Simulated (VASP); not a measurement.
Crystal: Be3CdS4.

```
Be Cd S
1.0
     3.61000    0.00000    0.00000
    -1.80500    3.12635    0.00000
     0.00000    0.00000   11.80000
Be Cd S
3 1 4
Cartesian
  1.8050 1.0421 8.8500
  0.0000 2.0842 6.0180
  1.8050 1.0421 3.1860
  0.0000 2.0842 0.0000
  1.8050 1.0421 10.9740
  0.0000 2.0842 8.1420
  1.8050 1.0421 5.3100
  0.0000 2.0842 2.4780
```

- Program: VASP 6.6.1
- Task: relaxation of cell and atoms
- Functional: PBE
- Potentials or basis: VASP PAW PBE potentials, release 64 (Be, Cd, S)
- Cutoff: 600 eV
- k mesh: 4 × 4 × 1
- Occupations: gaussian, width 0.15 eV
- Spin: no spin polarisation

At the start: pressure 6.6 GPa; volume 16.65 Å³/atom.

Problem. Where does the relaxation end?

Solution. Over 11 steps the energy falls by 120.1 meV/atom and the volume is 17.07 Å³/atom (+2.5 %); space group P3m1 (No. 156, to 0.1 Å) before and after.

The path:
```tsv
step	energy change (eV)	largest force (eV/Å)	pressure (GPa)	volume (Å³)
1	0.0000	3.7037	6.57	133.18
2	-0.5864	1.0141	-3.63	146.75
3	-0.6329	0.8473	-1.96	143.68
4	-0.7969	0.6581	-1.44	141.11
5	-0.8938	0.5925	-0.54	137.63
6	-0.8947	0.6134	-0.42	137.24
7	-0.9402	0.2984	0.65	135.44
8	-0.9413	0.2644	0.86	135.13
9	-0.9570	0.1865	-0.16	136.72
10	-0.9570	0.1901	-0.18	136.75
11	-0.9607	0.0563	-0.09	136.55
```

Final structure:
```yaml
crystal:
  lattice:
    - [3.59933, 0.00000, 0.00000]
    - [-1.79967, 3.11711, 0.00000]
    - [0.00000, 0.00000, 12.17082]
  atoms:
    - { symbol: Be, position: [0.66667, 0.33333, 0.73728] }
    - { symbol: Be, position: [0.33333, 0.66667, 0.50934] }
    - { symbol: Be, position: [0.66667, 0.33333, 0.27929] }
    - { symbol: Cd, position: [0.33333, 0.66667, 0.01781] }
    - { symbol: S, position: [0.66667, 0.33333, 0.90803] }
    - { symbol: S, position: [0.33333, 0.66667, 0.68186] }
    - { symbol: S, position: [0.66667, 0.33333, 0.45247] }
    - { symbol: S, position: [0.33333, 0.66667, 0.22391] }
```

Caveat: the k points lie up to 0.52 Å⁻¹ apart in the final cell; the relaxation stopped at a loose force limit of 0.08 eV/Å, so its end isn't a converged minimum.

Run time: the PBE cell relaxation behind this (8 atoms in its input) needed 2.5 min on one MPI rank of Intel Xeon 8481C. Command: `mpirun -np 1 vasp_std > vasp.out`. The host was shared, so the time is rough.
